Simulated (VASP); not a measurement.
Set up this calculation in VASP 6.6.1, as the native input.

```yaml
Task: single point
Functional: PBE
Potentials_or_basis: VASP PAW PBE potentials, release 64 (Be, Cd, O)
Cutoff: 600 eV
k_mesh: 12 × 12 × 12
Occupations: tetrahedron
Spin: no spin polarisation
Dipole_correction: no
Further_INCAR_settings: ALGO = Normal; EDIFF = 1e-06; NBANDS = 26
```

The structure of Be2CdO3 lies in POSCAR:

```
Be2CdO3
1.0
    2.6184362762      1.5117548889      3.8196795144
   -2.6184362762      1.5117548889      3.8196795144
    0.0000000000     -3.0235097778      3.8196795144
Be Cd O
2 1 3
Direct
    0.8026006204      0.8026006204      0.8026006204
    0.1973993796      0.1973993796      0.1973993796
    0.0000000000      0.0000000000      0.0000000000
    0.0000000000      0.5000000000      0.0000000000
    0.5000000000      0.0000000000      0.0000000000
    0.0000000000      0.0000000000      0.5000000000
```

The input as run:

INCAR

```
ALGO = Normal ; EDIFF = 1E-6
ENCUT = 600 ; GGA = PE
GGA_COMPAT = F ; ISIF = 2
ISMEAR = -4 ; LASPH = T
LCHARG = F ; LREAL = F
LWAVE = F ; NBANDS = 26
NELM = 120 ; PREC = Accurate
SIGMA = 0.1
```

KPOINTS

```
k-points
0
Gamma
  12 12 12
```

Potentials or basis: VASP PAW PBE potentials, release 64 (Be, Cd, O).

The run is started by

```console
$ cat potpaw_PBE.64/Be/POTCAR potpaw_PBE.64/Cd/POTCAR potpaw_PBE.64/O/POTCAR > POTCAR
$ mpirun -np 1 vasp_std > vasp.out
```

It gave:

```yaml
Pressure: 0.2 GPa
Largest_force: 0.044 eV/Å
Band_gap_on_the_k_mesh: zero (bands 17 and 18 overlap by 0.07 eV)
```

Caveat: semilocal functionals underestimate gaps, and a narrow one can read as zero; tetrahedron occupations give inexact forces and stress in metals.

Run time: 16 min on 1 thread of Intel Xeon 8259CL, with other jobs on the host, peak memory 0.59 GiB.
